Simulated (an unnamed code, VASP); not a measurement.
C: VASP beside the unnamed code

File INCAR:

```
SYSTEM = C
PREC = Accurate
ENCUT = 520
EDIFF = 1E-6
ISMEAR = 0
SIGMA = 0.05
LREAL = .FALSE.
LASPH = .TRUE.
NELM = 60
ALGO = Normal
ISIF = 2
LWAVE = .FALSE.
LCHARG = .TRUE.
LELF = .TRUE.
LVHAR = .TRUE.
NBANDS = 31
```

File KPOINTS:

```
Automatic mesh
0
G
  12 12 12
  0 0 0
```

Contents of POSCAR:

```
C
1.0
    1.3079276446      0.7551323777     10.2538776052
   -1.3079276446      0.7551323777     10.2538776052
    0.0000000000     -1.5102647554     10.2538776052
C
10
Direct
    0.0248185525      0.0248185525      0.0248185525
    0.9751814475      0.9751814475      0.9751814475
    0.1086956498      0.1086956498      0.1086956498
    0.8913043502      0.8913043502      0.8913043502
    0.1583656632      0.1583656632      0.1583656632
    0.8416343368      0.8416343368      0.8416343368
    0.3748645769      0.3748645769      0.3748645769
    0.6251354231      0.6251354231      0.6251354231
    0.4253218689      0.4253218689      0.4253218689
    0.5746781311      0.5746781311      0.5746781311
```

Input for the unnamed code:

```yaml
crystal:
  lattice:
    - [1.3079276446, 0.7551323777, 10.2538776052]
    - [-1.3079276446, 0.7551323777, 10.2538776052]
    - [0.0, -1.5102647554, 10.2538776052]
  atoms:
    - { symbol: C, position: [0.0248185525, 0.0248185525, 0.0248185525] }
    - { symbol: C, position: [0.9751814475, 0.9751814475, 0.9751814475] }
    - { symbol: C, position: [0.1086956498, 0.1086956498, 0.1086956498] }
    - { symbol: C, position: [0.8913043502, 0.8913043502, 0.8913043502] }
    - { symbol: C, position: [0.1583656632, 0.1583656632, 0.1583656632] }
    - { symbol: C, position: [0.8416343368, 0.8416343368, 0.8416343368] }
    - { symbol: C, position: [0.3748645769, 0.3748645769, 0.3748645769] }
    - { symbol: C, position: [0.6251354231, 0.6251354231, 0.6251354231] }
    - { symbol: C, position: [0.4253218689, 0.4253218689, 0.4253218689] }
    - { symbol: C, position: [0.5746781311, 0.5746781311, 0.5746781311] }
basis:
  ecutwfc: 420
kpoints:
  mp_grid: { grid: [12, 12, 12] }
hamiltonian:
  xc: lda
scf:
  occupations: { method: gaussian, width: 0.05 }
output:
  forces: true
  stress: true
  eigenvalues: true
  write_density: true
  write_potential: true
  elf: true
  volumetric_format: npy
```

Change from the starting cell: strain +0.050 along x and y, +0.000 along z, atoms carried along.

Alike in both runs: task single point; functional LDA; k mesh 12 × 12 × 12; occupations gaussian, width 0.05 eV; no spin polarisation.

|  | VASP | unnamed code |
| --- | --- | --- |
| version | VASP 6.6.1 | unnamed code |
| potentials or method | VASP PAW LDA potentials, release 64 (C) | scalar-relativistic, plane waves, PAW |
| plane-wave cutoff (eV) | 520 | 420 |
| valence electrons in the cell | 40 | 40 |

The unnamed code gave:

```
gap on the k mesh at the Fermi level (eV)                     : 3.76
least direct gap on the mesh (eV)                             : 4.60
pressure (GPa)                                                : -36.8
traceless stress, the component that is largest in VASP (GPa) : 33.28
rms of the force components (eV/Å)                            : 0.055
```

Which values does VASP return?

gap on the k mesh at the Fermi level (eV): 3.75; least direct gap on the mesh (eV): 4.60; pressure (GPa): -35.7; traceless stress, the component that is largest in VASP (GPa): 33.43; rms of the force components (eV/Å): 0.060.

LDA's correlation is that of Perdew and Zunger in VASP and of Perdew and Wang (1992) in the unnamed code. Atom by atom the forces differ by 0.008 eV/Å (rms over components). Both programs put the cell under strong tension, so it lies far from rest at this level.

Noted on VASP's run: the cell as given lies far from equilibrium.

Run times:

|  | VASP | unnamed code |
| --- | --- | --- |
| wall time | not given | 27 s |
| run on | 1 core | 2 threads |
| processor | Intel Xeon 6975P-C (Granite Rapids) | Intel Xeon at 2.5 GHz (Skylake/Cascade Lake) |
| launch command | `mpirun -np 1 vasp_std > vasp.out` | `dft run input.yaml --threads 2 --pin off --max-ram 5120MiB --backend cpu --events-out ev --progress --plain --runs-dir out` |

Each run was timed once on a shared host, so it is rough. A time includes anything else that the run computed. The unnamed code was a development build. These times show the scale of the cost.
